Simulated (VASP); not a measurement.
A run of VASP 6.6.1:

File INCAR:

```
PREC = Accurate
ENCUT = 700
EDIFF = 1E-6
ISMEAR = 0
SIGMA = 0.05
LREAL = F
LASPH = T
NELM = 200
ALGO = Normal
ISIF = 2
LWAVE = F
LCHARG = F
ISPIN = 2
MAGMOM = 5 -5 0 0
LORBIT = 11
LMAXMIX = 4
LDAU = T
LDAUTYPE = 2
LDAUL = 2 -1
LDAUU = 3.9 0
LDAUJ = 0 0
LDAUPRINT = 1
GGA = PE
NBANDS = 33
GGA_COMPAT = F
```

KPOINTS

```
regular mesh
0
Gamma
  12 12 6
```

File POSCAR:

```
MnO
1.0
    0.0000000000      2.2695972285      2.2695972285
    2.2695972285      0.0000000000      2.2695972285
    4.4801717668      4.4801717668      0.0590226902
Mn O
2 2
Direct
    0.0000000000      0.0000000000      0.0000000000
    0.0000000000      0.0000000000      0.5000000000
    0.5000000006      0.5000000006      0.2499999991
    0.4999999994      0.4999999994      0.7500000009
```

Potentials or basis: VASP PAW PBE potentials, release 64 (Mn_sv, O).

Launch:

```console
$ cat potpaw_PBE.64/Mn_sv/POTCAR potpaw_PBE.64/O/POTCAR > POTCAR
$ mpirun -np 1 vasp_std > vasp.out
```

Hardware: 1 thread of Intel(R) Xeon(R) Platinum 8488C (Sapphire Rapids) (shared host).

Question: How long does it take, and how much memory?

Answer: It took 6.7 min on 1 thread of Intel(R) Xeon(R) Platinum 8488C (Sapphire Rapids), on a shared host, peak memory 0.44 GiB. Counts: scf iterations 14, k points 98.
